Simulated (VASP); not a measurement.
# Al in VASP: single point with PBE

Aim: the single point of Al with PBE.

Program: VASP 6.6.1. These are calculated values, not measurements. Logs are shortened: lines on timing, memory, paths and dates and some standing lists are left out, and cuts for length are marked.

### Step 1. The cell of the first run

The cell holds a slab with vacuum, 4 atoms: a = 3.003 Å, b = 3.003 Å, c = 27.177 Å, α = 90.00°, β = 90.00°, γ = 120.00°.

### Step 2. Single point, PBE

INCAR

```
SYSTEM = Al
PREC = Accurate
ENCUT = 400
EDIFF = 1E-6
ISMEAR = 1
SIGMA = 0.1
LREAL = .False.
LASPH = .True.
NELM = 120
ALGO = Normal
ISIF = 2
LWAVE = .False.
LCHARG = .True.
LDIPOL = .True.
IDIPOL = 3
DIPOL = 0.5 0.5 0.649
GGA = PE
LELF = .True.
LVHAR = .True.
LVACPOTAV = .True.
NBANDS = 14
GGA_COMPAT = .False.
NELMDL = -8
```

KPOINTS

```
regular mesh
0
Gamma
  15 15 1
  0 0 0
```

POSCAR

```
Al
1.0
    3.0028735734      0.0000000291      0.0000000000
   -1.5014368119      2.6005647843      0.0000000000
    0.0000000000      0.0000000000     27.1770683641
Al
4
Direct
    0.6666666667      0.3333333333      0.5254232021
    0.3333333333      0.6666666667      0.6083876955
    1.0000000000      0.0000000000      0.6904382776
    0.6666666667      0.3333333333      0.7733650872
```

Potentials or basis: VASP PAW PBE potentials, release 64 (Al).

On the command line:

```sh
cat potpaw_PBE.64/Al/POTCAR > POTCAR
mpirun -np 1 vasp_std > vasp.out
```

OUTCAR:

```text
SYSTEM = Al
   PREC = Accurate
   ENCUT = 400
   EDIFF = 1E-6
   ISMEAR = 1
   LREAL = .False.
   LASPH = .True.
   NELM = 120
   ISIF = 2
   GGA = PE
   NELMDL = -8

 ion  position               nearest neighbor table
   1  0.667  0.333  0.525-   2 2.84   2 2.84   2 2.84
   2  0.333  0.667  0.608-   3 2.82   3 2.82   3 2.82   1 2.84   1 2.84   1 2.84
   3  0.000  0.000  0.690-   2 2.82   2 2.82   2 2.82   4 2.84   4 2.84   4 2.84
   4  0.667  0.333  0.773-   3 2.84   3 2.84   3 2.84

  LATTYP: Found a hexagonal cell.
 ALAT       =     3.0028735734
 C/A-ratio  =     9.0503538360

  Lattice vectors:

 A1 = (   3.0028735734,   0.0000000291,   0.0000000000)
 A2 = (  -1.5014368119,   2.6005647843,   0.0000000000)
 A3 = (   0.0000000000,   0.0000000000,  27.1770683641)

Analysis of symmetry for initial positions (statically):
=====================================================================
 Subroutine PRICEL returns:
 Original cell was already a primitive cell.

 Routine SETGRP: Setting up the symmetry group for a
 hexagonal supercell.

 Subroutine GETGRP returns: Found  6 space group operations
 (whereof  6 operations were pure point group operations)
 out of a pool of 24 trial point group operations.

The static configuration has the point symmetry C_3v.

Analysis of symmetry for dynamics (positions and initial velocities):
=====================================================================
 Subroutine PRICEL returns:
 Original cell was already a primitive cell.

 Routine SETGRP: Setting up the symmetry group for a
 hexagonal supercell.

 Subroutine GETGRP returns: Found  6 space group operations
 (whereof  6 operations were pure point group operations)
 out of a pool of 24 trial point group operations.

The dynamic configuration has the point symmetry C_3v.

 Subroutine INISYM returns: Found  6 space group operations
 (whereof  6 operations are pure point group operations),
 and found     1 'primitive' translations

----------------------------------------------------------------------------------------

                                     Primitive cell

  volume of cell :     212.2303

  direct lattice vectors                    reciprocal lattice vectors
     3.002873573  0.000000029  0.000000000     0.333014351  0.192265930  0.000000000
    -1.501436812  2.600564784  0.000000000    -0.000000004  0.384531853  0.000000000
     0.000000000  0.000000000 27.177068364     0.000000000  0.000000000  0.036795727

  length of vectors
     3.002873573  3.002873573 27.177068364     0.384531853  0.384531853  0.036795727

  position of ions in fractional coordinates (direct lattice)
     0.666666667  0.333333333  0.525423202
     0.333333333  0.666666667  0.608387695
     0.000000000  0.000000000  0.690438278
     0.666666667  0.333333333  0.773365087

  ion indices of the primitive-cell ions
   primitive index   ion index
                 1           1
                 2           2
                 3           3
                 4           4

----------------------------------------------------------------------------------------

 KPOINTS: regular mesh

Automatic generation of k-mesh.
 Grid dimensions read from file:
 generate k-points for:   15   15    1

 Generating k-lattice:

  Cartesian coordinates                     Fractional coordinates (reciprocal lattice)
     0.022200957  0.012817729  0.000000000     0.066666667  0.000000000  0.000000000
    -0.000000000  0.025635457  0.000000000     0.000000000  0.066666667  0.000000000
     0.000000000  0.000000000  0.036795727     0.000000000  0.000000000  1.000000000

  Length of vectors
     0.025635457  0.025635457  0.036795727

  Shift w.r.t. Gamma in fractional coordinates (k-lattice)
     0.000000000  0.000000000  0.000000000

 Subroutine IBZKPT returns following result:
 ===========================================

 Found     27 irreducible k-points:

 Following reciprocal coordinates:
            Coordinates               Weight
  0.000000  0.000000  0.000000      1.000000
  0.066667  0.000000  0.000000      6.000000
  0.133333  0.000000  0.000000      6.000000
  0.200000 -0.000000  0.000000      6.000000
  0.266667  0.000000  0.000000      6.000000
  0.333333  0.000000  0.000000      6.000000
[... 16 lines left out ...]
  0.333333  0.200000  0.000000     12.000000
  0.400000  0.200000  0.000000      6.000000
 [... further k-points ...]
   k-points           NKPTS =     27   k-points in BZ     NKDIM =     27   number of bands    NBANDS=     14
   number of dos      NEDOS =    301   number of ions     NIONS =      4
   total plane-waves  NPLWV =  72000
   dimension x,y,z NGX =    20 NGY =   20 NGZ =  180
   dimension x,y,z NGXF=    40 NGYF=   40 NGZF=  360
   ions per type =               4
   NGX,Y,Z   is equivalent  to a cutoff of  11.07, 11.07, 11.01 a.u.
   NGXF,Y,Z  is equivalent  to a cutoff of  22.14, 22.14, 22.02 a.u.
 SYSTEM =  Al
   PREC   = accura    normal or accurate (medium, high low for compatibility)
   ISTART =      0    job   : 0-new  1-cont  2-samecut
   ICHARG =      2    charge: 1-file 2-atom 10-const
   ISPIN  =      1    spin polarized calculation?
   LNONCOLLINEAR =      F non collinear calculations
   LSORBIT =      F    spin-orbit coupling
   LASPH  =      T    aspherical Exc in radial PAW
   ENCUT  =  400.0 eV  29.40 Ry    5.42 a.u.   4.90  4.90 44.32*2*pi/ulx,y,z
   NELM   =    120;   NELMIN=  2; NELMDL= -8     # of ELM steps
   EDIFF  = 0.1E-05   stopping-criterion for ELM
   LREAL  =      F    real-space projection
   EDIFFG = 0.1E-04   stopping-criterion for IOM
   NSW    =      0    number of steps for IOM
   IBRION =     -1    ionic relax: 0-MD 1-quasi-New 2-CG
   NFREE  =      0    steps in history (QN), initial steepest desc. (CG)
   ISIF   =      2    stress and relaxation
   ISYM   =      2    0-nonsym 1-usesym 2-fastsym
   POTIM  = 0.5000    time-step for ionic-motion
   TEBEG  =    0.0;   TEEND  =   0.0 temperature during run
   PSTRESS=    0.0 pullay stress
   NELECT =      12.0000    total number of electrons
   NUPDOWN=      -1.0000    fix difference up-down
   EMIN   =  10.00;   EMAX   =-10.00  energy-range for DOS
   EFERMI =   0.00;   METHOD = LEGACY
   ISMEAR =     1;   SIGMA  =   0.10  broadening in eV -4-tet -1-fermi 0-gaus
   EFERMI_NEDOS =   21; number of points for ismear=-14 and -15
   IALGO  =     38    algorithm
   IMIX   =      4    mixing-type and parameters
     AMIX     =   0.40;   BMIX     =  1.00
     AMIX_MAG =   1.60;   BMIX_MAG =  1.00
  volume/ion in A,a.u.               =      53.06       358.05
  Fermi-wavevector in a.u.,A,eV,Ry     =   0.628347  1.187403  5.371850  0.394820
  Thomas-Fermi vector in A             =   1.690260
   LORBIT       =      0    0 simple, 1 ext, 2 COOP (PROOUT), +10 PAW based schemes
   GGA     = PE    functional components
   LHFCALC =     F    Hartree Fock is set to
   AEXX    =    0.0000 exact exchange contribution
   IVDW    =     0    specifies the selected vdW correction
   LEPSILON=     F    determine dielectric tensor
   LRPA    =     F    only Hartree local field effects (RPA)
 non-spin polarized calculation
 Methfessel and Paxton  Order N= 1 SIGMA  =   0.10
  energy-cutoff  :      400.00
  volume of cell :      212.23
 maximum number of plane-waves:      3915
 NGX is ok and might be reduce to    20

 dipolmoment           0.000000      0.000000     -0.000102 electrons x Angstroem

 number of electron      12.0000000 magnetization

 dipolmoment           0.000000      0.000000      0.000019 electrons x Angstroem

 Free energy of the ion-electron system (eV)
  ---------------------------------------------------
  ext. energy  EPLUGINS =         0.00000000
  ---------------------------------------------------
  free energy    TOTEN  =       -14.01482450 eV

  energy without entropy =      -14.01521894  energy(sigma->0) =      -14.01495598

 E-fermi :  -0.2772     XC(G=0):  -3.9776

 val. band max:       -0.2872947767   @ k =   0.3333   0.2000   0.0000
 cond. band min:      -0.1999117106   @ k =   0.3333   0.3333   0.0000
 fundamental gap:      0.0873830661
 Fermi energy:        -0.2771522897

 k-point     1 :       0.0000    0.0000    0.0000
  band No.  band energies     occupation
      1     -10.5775      2.00000
      2      -9.4218      2.00000
      3      -7.6910      2.00000
      4      -5.2711      2.00000
      5      -2.9436      2.00000
      6       0.1141     -0.00000
      7       2.4759      0.00000
      8       3.5737      0.00000
      9       3.8497      0.00000
     10       4.6922      0.00000
     11       4.8401      0.00000
     12       6.4223      0.00000
     13       6.5323      0.00000
     14       8.6549      0.00000

 k-point     2 :       0.0667    0.0000    0.0000
  band No.  band energies     occupation
      1     -10.4805      2.00000
      2      -9.3254      2.00000
      3      -7.5954      2.00000
      4      -5.1754      2.00000
      5      -2.8529      2.00000
      6       0.2046     -0.00000
      7       2.5669      0.00000
      8       3.6693      0.00000
      9       3.9469      0.00000
     10       4.7837      0.00000
     11       4.9345      0.00000
     12       6.5036      0.00000
     13       6.6065      0.00000
     14       7.3640      0.00000

 k-point     3 :       0.1333    0.0000    0.0000
  band No.  band energies     occupation
      1     -10.1899      2.00000
      2      -9.0365      2.00000
      3      -7.3088      2.00000
      4      -4.8891      2.00000
      5      -2.5812      2.00000
      6       0.4730     -0.00000
      7       2.8291      0.00000
      8       3.9473      0.00000
      9       4.2327      0.00000
     10       4.9242      0.00000
     11       5.1598      0.00000
     12       5.3494      0.00000
     13       6.0984      0.00000
     14       6.7958      0.00000
[... 324 lines left out ...]
 k-point    23 :       0.3333    0.2000    0.0000
  band No.  band energies     occupation
      1      -5.8970      2.00000
      2      -4.7752      2.00000
      3      -3.1758      2.00000
      4      -3.0498      2.00000
      5      -1.9712      2.00000
      6      -0.7412      2.00000
      7      -0.3181      1.63258
      8      -0.2873      1.17069
      9       0.8347     -0.00000
     10       1.5717     -0.00000
     11       2.1310      0.00000
     12       2.5965      0.00000
     13       4.2884      0.00000
     14       4.5505      0.00000

 k-point    24 :       0.4000    0.2000    0.0000
  band No.  band energies     occupation
      1      -4.5947      2.00000
      2      -4.5842      2.00000
      3      -3.5489      2.00000
      4      -3.4175      2.00000
      5      -1.9637      2.00000
      6      -1.5540      2.00000
      7      -0.4847      2.01245
      8       0.2600     -0.00000
      9       0.8977     -0.00000
     10       0.9359     -0.00000
     11       2.2917      0.00000
     12       2.7364      0.00000
     13       3.1640      0.00000
     14       4.6748      0.00000

 [... further k-points ...]
[... 5 lines left out ...]
  --------------------------------------------------------------------------------------
  -------------------------------------------------------------------------------------
  Total       -3.3269105     -3.3269105      0.0173002     -0.0000000     -0.0000000     -0.0000000
  in kB      -25.1156469    -25.1156469      0.1306036     -0.0000000     -0.0000000     -0.0000000
  external PRESSURE =     -16.7002301 kB  Pullay stress =       0.0000000 kB

 VOLUME and BASIS-vectors are now :
 -----------------------------------------------------------------------------
  energy-cutoff  :      400.00
  volume of cell :      212.23
      direct lattice vectors                 reciprocal lattice vectors
     3.002873573  0.000000029  0.000000000     0.333014351  0.192265930  0.000000000
    -1.501436812  2.600564784  0.000000000    -0.000000004  0.384531853  0.000000000
     0.000000000  0.000000000 27.177068364     0.000000000  0.000000000  0.036795727

 POSITION                                       TOTAL-FORCE (eV/Angst)
 -----------------------------------------------------------------------------------
      1.50144      0.86685     14.27946         0.000000      0.000000     -0.000727
     -0.00000      1.73371     16.53419        -0.000000     -0.000000     -0.006303
      0.00000      0.00000     18.76409         0.000000      0.000000      0.003261
      1.50144      0.86685     21.01780        -0.000000     -0.000000      0.003769
 -----------------------------------------------------------------------------------
    total drift:                                0.000000     -0.000000     -0.000012

  FREE ENERGIE OF THE ION-ELECTRON SYSTEM (eV)
  ---------------------------------------------------
  free  energy   TOTEN  =       -14.0148244956 eV

  energy  without entropy=      -14.0152189374  energy(sigma->0) =      -14.01495598

 vacuum level on the upper side and lower side of the slab         3.813         3.813
```

Run time: 1.9 min. Hardware: 1 thread of Intel Xeon 8481C, shared host; peak memory 0.26 GiB.

What came out:

```yaml
Free_energy: -14.0148 eV
Largest_force: 0.006 eV/Å
Band_gap_on_the_k_mesh: zero (bands 6 and 7 overlap by 2.07 eV)
```

Forces on the atoms (eV/Å):
```
Al   0.000  0.000 -0.001
Al   0.000  0.000 -0.006
Al   0.000  0.000  0.003
Al   0.000  0.000  0.004
```

The gap in the log of VASP goes by the Fermi energy; the results here count the filled bands.